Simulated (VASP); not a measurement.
# SnS2 in VASP: single point with PBE

Aim: the single point of SnS2 with PBE.

All numbers are computed with VASP 6.6.1; they aren't measurements. Logs are shortened: lines on timing, memory, paths and dates and some standing lists are left out, and cuts for length are marked.

### Step 1. The cell of the first run

The cell holds a slab with vacuum, 3 atoms: a = 3.671 Å, b = 3.671 Å, c = 29.688 Å, α = 90.00°, β = 90.00°, γ = 120.00°.

### Step 2. Single point, PBE

Input file INCAR:

```
SYSTEM = SnS2
  PREC = Accurate
  ENCUT = 400
  EDIFF = 1E-6
  ISMEAR = 0
  SIGMA = 0.01
  LREAL = .False.
  LASPH = .True.
  NELM = 120
  ALGO = Normal
  ISIF = 2
  LWAVE = .False.
  LCHARG = .True.
  LDIPOL = .True.
  IDIPOL = 3
  DIPOL = 0.5 0.5 0.303
  GGA = PE
  LELF = .True.
  LVHAR = .True.
  LVACPOTAV = .True.
  NBANDS = 20
  GGA_COMPAT = .False.
  NELMDL = -8
```

Input file KPOINTS:

```
Automatic mesh
0
Gamma
  8 8 1
  0 0 0
```

Input file POSCAR:

```
SnS2
1.0
    3.6705802759      0.0000000000      0.0000000000
   -1.8352901379      3.1788157656      0.0000000000
    0.0000000000      0.0000000000     29.6879249488
Sn S
1 2
Direct
    0.0000000000      0.0000000000      0.3031535554
    0.3333333333      0.6666666667      0.3523903117
    0.6666666667      0.3333333333      0.2539167990
```

Potentials or basis: VASP PAW PBE potentials, release 64 (Sn_d, S).

The run is started by

```console
$ cat potpaw_PBE.64/Sn_d/POTCAR potpaw_PBE.64/S/POTCAR > POTCAR
$ mpirun -np 1 vasp_std > vasp.out
```

OUTCAR:

```text
SYSTEM = SnS2
   PREC = Accurate
   ENCUT = 400
   EDIFF = 1E-6
   ISMEAR = 0
   LREAL = .False.
   LASPH = .True.
   NELM = 120
   ISIF = 2
   GGA = PE
   NELMDL = -8

 ion  position               nearest neighbor table
   1  0.000  0.000  0.303-   2 2.57   2 2.57   2 2.57   3 2.57   3 2.57   3 2.57
   2  0.333  0.667  0.352-   1 2.57   1 2.57   1 2.57
   3  0.667  0.333  0.254-   1 2.57   1 2.57   1 2.57

  LATTYP: Found a hexagonal cell.
 ALAT       =     3.6705802759
 C/A-ratio  =     8.0880740148

  Lattice vectors:

 A1 = (   3.6705802759,   0.0000000000,   0.0000000000)
 A2 = (  -1.8352901379,   3.1788157656,   0.0000000000)
 A3 = (   0.0000000000,   0.0000000000,  29.6879249488)

Analysis of symmetry for initial positions (statically):
=====================================================================
 Subroutine PRICEL returns:
 Original cell was already a primitive cell.

 Routine SETGRP: Setting up the symmetry group for a
 hexagonal supercell.

 Subroutine GETGRP returns: Found 12 space group operations
 (whereof  6 operations were pure point group operations)
 out of a pool of 24 trial point group operations.

The static configuration has the point symmetry C_3v.
 The point group associated with its full space group is D_3d.

Analysis of symmetry for dynamics (positions and initial velocities):
=====================================================================
 Subroutine PRICEL returns:
 Original cell was already a primitive cell.

 Routine SETGRP: Setting up the symmetry group for a
 hexagonal supercell.

 Subroutine GETGRP returns: Found 12 space group operations
 (whereof  6 operations were pure point group operations)
 out of a pool of 24 trial point group operations.

The dynamic configuration has the point symmetry C_3v.
 The point group associated with its full space group is D_3d.

 Subroutine INISYM returns: Found 12 space group operations
 (whereof  6 operations are pure point group operations),
 and found     1 'primitive' translations

----------------------------------------------------------------------------------------

                                     Primitive cell

  volume of cell :     346.4016

  direct lattice vectors                    reciprocal lattice vectors
     3.670580276  0.000000000  0.000000000     0.272436488  0.157291280  0.000000000
    -1.835290138  3.178815766  0.000000000     0.000000000  0.314582560  0.000000000
     0.000000000  0.000000000 29.687924949     0.000000000  0.000000000  0.033683728

  length of vectors
     3.670580276  3.670580276 29.687924949     0.314582560  0.314582560  0.033683728

  position of ions in fractional coordinates (direct lattice)
     0.000000000  0.000000000  0.303153555
     0.333333333  0.666666667  0.352390312
     0.666666667  0.333333333  0.253916799

  ion indices of the primitive-cell ions
   primitive index   ion index
                 1           1
                 2           2
                 3           3

----------------------------------------------------------------------------------------

 KPOINTS: Automatic mesh

Automatic generation of k-mesh.
 Grid dimensions read from file:
 generate k-points for:    8    8    1

 Generating k-lattice:

  Cartesian coordinates                     Fractional coordinates (reciprocal lattice)
     0.034054561  0.019661410  0.000000000     0.125000000  0.000000000  0.000000000
     0.000000000  0.039322820  0.000000000     0.000000000  0.125000000  0.000000000
     0.000000000  0.000000000  0.033683728     0.000000000  0.000000000  1.000000000

  Length of vectors
     0.039322820  0.039322820  0.033683728

  Shift w.r.t. Gamma in fractional coordinates (k-lattice)
     0.000000000  0.000000000  0.000000000

 Subroutine IBZKPT returns following result:
 ===========================================

 Found     10 irreducible k-points:

 Following reciprocal coordinates:
            Coordinates               Weight
  0.000000  0.000000  0.000000      1.000000
  0.125000 -0.000000  0.000000      6.000000
  0.250000 -0.000000  0.000000      6.000000
  0.375000  0.000000  0.000000      6.000000
  0.500000 -0.000000  0.000000      3.000000
  0.125000  0.125000  0.000000      6.000000
  0.250000  0.125000  0.000000     12.000000
  0.375000  0.125000  0.000000     12.000000
  0.250000  0.250000  0.000000      6.000000
  0.375000  0.250000  0.000000      6.000000
   k-points           NKPTS =     10   k-points in BZ     NKDIM =     10   number of bands    NBANDS=     20
   number of dos      NEDOS =    301   number of ions     NIONS =      3
   total plane-waves  NPLWV = 112896
   dimension x,y,z NGX =    24 NGY =   24 NGZ =  196
   dimension x,y,z NGXF=    48 NGYF=   48 NGZF=  392
   ions per type =               1   2
   NGX,Y,Z   is equivalent  to a cutoff of  10.87, 10.87, 10.98 a.u.
   NGXF,Y,Z  is equivalent  to a cutoff of  21.74, 21.74, 21.95 a.u.
 SYSTEM =  SnS2
   PREC   = accura    normal or accurate (medium, high low for compatibility)
   ISTART =      0    job   : 0-new  1-cont  2-samecut
   ICHARG =      2    charge: 1-file 2-atom 10-const
   ISPIN  =      1    spin polarized calculation?
   LNONCOLLINEAR =      F non collinear calculations
   LSORBIT =      F    spin-orbit coupling
   LASPH  =      T    aspherical Exc in radial PAW
   ENCUT  =  400.0 eV  29.40 Ry    5.42 a.u.   5.99  5.99 48.41*2*pi/ulx,y,z
   NELM   =    120;   NELMIN=  2; NELMDL= -8     # of ELM steps
   EDIFF  = 0.1E-05   stopping-criterion for ELM
   LREAL  =      F    real-space projection
   EDIFFG = 0.1E-04   stopping-criterion for IOM
   NSW    =      0    number of steps for IOM
   IBRION =     -1    ionic relax: 0-MD 1-quasi-New 2-CG
   NFREE  =      0    steps in history (QN), initial steepest desc. (CG)
   ISIF   =      2    stress and relaxation
   ISYM   =      2    0-nonsym 1-usesym 2-fastsym
   POTIM  = 0.5000    time-step for ionic-motion
   TEBEG  =    0.0;   TEEND  =   0.0 temperature during run
   PSTRESS=    0.0 pullay stress
   NELECT =      26.0000    total number of electrons
   NUPDOWN=      -1.0000    fix difference up-down
   EMIN   =  10.00;   EMAX   =-10.00  energy-range for DOS
   EFERMI =   0.00;   METHOD = LEGACY
   ISMEAR =     0;   SIGMA  =   0.01  broadening in eV -4-tet -1-fermi 0-gaus
   EFERMI_NEDOS =   21; number of points for ismear=-14 and -15
   IALGO  =     38    algorithm
   IMIX   =      4    mixing-type and parameters
     AMIX     =   0.40;   BMIX     =  1.00
     AMIX_MAG =   1.60;   BMIX_MAG =  1.00
  volume/ion in A,a.u.               =     115.47       779.21
  Fermi-wavevector in a.u.,A,eV,Ry     =   0.690567  1.304983  6.488389  0.476883
  Thomas-Fermi vector in A             =   1.771972
   LORBIT       =      0    0 simple, 1 ext, 2 COOP (PROOUT), +10 PAW based schemes
   GGA     = PE    functional components
   LHFCALC =     F    Hartree Fock is set to
   AEXX    =    0.0000 exact exchange contribution
   IVDW    =     0    specifies the selected vdW correction
   LEPSILON=     F    determine dielectric tensor
   LRPA    =     F    only Hartree local field effects (RPA)
 non-spin polarized calculation
 Gauss-broadening in eV      SIGMA  =   0.01
  energy-cutoff  :      400.00
  volume of cell :      346.40
 maximum number of plane-waves:      6356
 NGX is ok and might be reduce to    24
   NGX = 11   NGY = 11   NGZ = 97

 dipolmoment           0.000000      0.000000     -0.000002 electrons x Angstroem

 number of electron      26.0000008 magnetization

 dipolmoment           0.000000      0.000000      0.000006 electrons x Angstroem

 Free energy of the ion-electron system (eV)
  ---------------------------------------------------
  ext. energy  EPLUGINS =         0.00000000
  ---------------------------------------------------
  free energy    TOTEN  =       -13.20101411 eV

  energy without entropy =      -13.20101411  energy(sigma->0) =      -13.20101411

 E-fermi :  -4.5200     XC(G=0):  -2.2435

 val. band max:       -4.5863452995   @ k =   0.1250  -0.0000   0.0000
 cond. band min:      -2.9435224494   @ k =   0.5000  -0.0000   0.0000
 fundamental gap:      1.6428228502
 Fermi energy:        -4.5199983998

 k-point     1 :       0.0000    0.0000    0.0000
  band No.  band energies     occupation
      1     -25.3236      2.00000
      2     -25.3236      2.00000
      3     -25.2840      2.00000
      4     -25.2576      2.00000
      5     -25.2576      2.00000
      6     -18.0136      2.00000
[... 12 lines left out ...]
     19       1.8365      0.00000
     20       2.2849      0.00000

 k-point     2 :       0.1250   -0.0000    0.0000
  band No.  band energies     occupation
      1     -25.3332      2.00000
      2     -25.3153      2.00000
      3     -25.2774      2.00000
      4     -25.2629      2.00000
      5     -25.2566      2.00000
      6     -17.8429      2.00000
[... 12 lines left out ...]
     19       2.2039      0.00000
     20       2.5409      0.00000

 k-point     3 :       0.2500   -0.0000    0.0000
  band No.  band energies     occupation
      1     -25.3596      2.00000
      2     -25.3003      2.00000
      3     -25.2784      2.00000
      4     -25.2555      2.00000
      5     -25.2488      2.00000
      6     -17.3539      2.00000
[... 12 lines left out ...]
     19       3.0072      0.00000
     20       3.0915      0.00000

 k-point     4 :       0.3750    0.0000    0.0000
  band No.  band energies     occupation
      1     -25.3881      2.00000
      2     -25.2944      2.00000
      3     -25.2889      2.00000
      4     -25.2365      2.00000
      5     -25.2318      2.00000
      6     -16.6548      2.00000
[... 107 lines left out ...]
 k-point     9 :       0.2500    0.2500    0.0000
  band No.  band energies     occupation
      1     -25.3689      2.00000
      2     -25.3187      2.00000
      3     -25.2719      2.00000
      4     -25.2537      2.00000
      5     -25.2267      2.00000
      6     -16.2829      2.00000
[... 12 lines left out ...]
     19       3.5283      0.00000
     20       4.3323      0.00000

 k-point    10 :       0.3750    0.2500    0.0000
  band No.  band energies     occupation
      1     -25.3648      2.00000
      2     -25.3285      2.00000
      3     -25.2687      2.00000
      4     -25.2443      2.00000
      5     -25.2332      2.00000
      6     -15.8382      2.00000
[... 12 lines left out ...]
     19       4.7772      0.00000
     20       4.9986      0.00000

------------------------ aborting loop because EDIFF is reached ----------------------------------------

  FORCE on cell =-STRESS in cart. coord.  units (eV):
  Direction    XX          YY          ZZ          XY          YZ          ZX
  --------------------------------------------------------------------------------------
  -------------------------------------------------------------------------------------
  Total        0.8747348      0.8747348      0.8178141      0.0000000      0.0000000      0.0000000
  in kB        4.0458245      4.0458245      3.7825552      0.0000000      0.0000000      0.0000000
  external PRESSURE =       3.9580680 kB  Pullay stress =       0.0000000 kB

 VOLUME and BASIS-vectors are now :
 -----------------------------------------------------------------------------
  energy-cutoff  :      400.00
  volume of cell :      346.40
      direct lattice vectors                 reciprocal lattice vectors
     3.670580276  0.000000000  0.000000000     0.272436488  0.157291280  0.000000000
    -1.835290138  3.178815766  0.000000000     0.000000000  0.314582560  0.000000000
     0.000000000  0.000000000 29.687924949     0.000000000  0.000000000  0.033683728

 POSITION                                       TOTAL-FORCE (eV/Angst)
 -----------------------------------------------------------------------------------
      0.00000      0.00000      9.00000         0.000000      0.000000     -0.000000
     -0.00000      2.11921     10.46174        -0.000000     -0.000000      0.288811
      1.83529      1.05961      7.53826         0.000000      0.000000     -0.288811
 -----------------------------------------------------------------------------------
    total drift:                               -0.000000     -0.000000      0.000178

  FREE ENERGIE OF THE ION-ELECTRON SYSTEM (eV)
  ---------------------------------------------------
  free  energy   TOTEN  =       -13.2010141138 eV

  energy  without entropy=      -13.2010141138  energy(sigma->0) =      -13.20101411

 vacuum level on the upper side and lower side of the slab         2.212         2.212
```

Run time: 93 s. Hardware: 1 thread of Intel Xeon 8481C, shared host; peak memory 0.33 GiB.

Results:

| Item | Value |
| --- | --- |
| Free energy | -13.2010 eV |
| Largest force | 0.289 eV/Å |
| Band gap on the k mesh | 1.64 eV (least direct gap 1.88 eV) |

Forces in eV/Å, atoms in the order of the input:
```
Sn   0.000  0.000  0.000
S    0.000  0.000  0.289
S    0.000  0.000 -0.289
```

Caveat: spin-orbit coupling is left out, which moves the levels of the heavy elements.
